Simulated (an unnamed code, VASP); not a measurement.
**Two plane-wave programs on TaO5**

The input INCAR:

```
ALGO = Normal ; EDIFF = 1E-7
EDIFFG = -0.04 ; ENCUT = 600
GGA = PE ; IBRION = 2
ISIF = 3 ; ISMEAR = 0
LASPH = True ; LCHARG = False
LREAL = False ; LWAVE = False
NELM = 100 ; NSW = 90
PREC = Accurate ; SIGMA = 0.1
```

Contents of KPOINTS:

```
k-points
0
Gamma
  6 6 6
```

Contents of POSCAR:

```
TaO5
1.0
    4.4155181900      0.0000000000      0.0000000000
   -2.2077590900      3.8239509200      0.0000000000
    0.0000000000      0.0000000000      3.6204277900
Ta O
1 5
Direct
    0.0000000000      0.0000000000      0.0000000000
    0.5000000000      0.0000000000      0.5000000000
    0.5000000000      0.5000000000      0.5000000000
    0.0000000000      0.5000000000      0.5000000000
    0.3333333300      0.6666666700      0.0000000000
    0.6666666700      0.3333333300      0.0000000000
```

Input for the unnamed code:

```yaml
crystal:
  lattice:
    - [4.41551819, 0.0, 0.0]
    - [-2.20775909, 3.82395092, 0.0]
    - [0.0, 0.0, 3.62042779]
  atoms:
    - { symbol: Ta, position: [0.0, 0.0, 0.0] }
    - { symbol: O, position: [0.5, 0.0, 0.5] }
    - { symbol: O, position: [0.5, 0.5, 0.5] }
    - { symbol: O, position: [0.0, 0.5, 0.5] }
    - { symbol: O, position: [0.33333333, 0.66666667, 0.0] }
    - { symbol: O, position: [0.66666667, 0.33333333, 0.0] }
basis:
  ecutwfc: 420
kpoints:
  mp_grid: { grid: [6, 6, 6] }
hamiltonian:
  xc: pbe
scf:
  occupations: { method: gaussian, width: 0.1 }
  lower_state_search: "off"
output:
  forces: true
  stress: true
  eigenvalues: true
relax:
  adjacent_minimum: "off"
  f_tol: 0.04
  max_steps: 70
  cell: { stress_tol: 0.4 }
```

Change from the starting cell: species swapped into the PrPt5 type (P6/mmm, No. 191).

Alike in both runs: task relaxation of cell and atoms; functional PBE; k mesh 6 × 6 × 6; occupations gaussian, width 0.1 eV; no spin polarisation.

|  | VASP | unnamed code |
| --- | --- | --- |
| version | VASP 6.6.1 | unnamed code |
| potentials or method | VASP PAW PBE potentials, release 64 (Ta_pv, O) | scalar-relativistic, plane waves, PAW |
| plane-wave cutoff (eV) | 600 | 420 |
| valence electrons in the cell | 41 | 43 |

|  | VASP | unnamed code | unnamed code less VASP |
| --- | --- | --- | --- |
| gap on the k mesh at the Fermi level, each at its own relaxed structure (eV) | none | none | - |
| relaxed volume (Å³/atom) | 9.46 | 10.31 | +0.841 |
| relaxed length of the cell vector where the two differ most in proportion (Å) | 4.915 | 5.349 | +0.4336 |

A gap of «none» marks a metal or a gap that the smearing closes. One of these differences is far larger than is usual between the two programs; its cause wasn't traced. VASP's potentials hold 41 valence electrons a cell and the unnamed code's 43, so a difference there can come from the potentials and not from the codes.

Neither program's run includes spin-orbit coupling.

Cost of the runs:

|  | unnamed code | VASP |
| --- | --- | --- |
| wall time | 30 s | not given |
| run on | 1 thread | 1 core |
| processor | Intel Xeon 6975P-C (Granite Rapids) | AMD EPYC 9R45 (Zen 5) |
| launch command | `dft run input.yaml --threads 1 --pin off --max-ram 2560MiB --backend cpu --events-out ev --progress --plain --runs-dir out` | `mpirun -np 1 vasp_std > vasp.out` |

Each time is that of a single run on a shared host, so it is rough. The unnamed code's time covers its whole relaxation, of 21 steps. The unnamed code was a development build. These times show the scale of the cost.
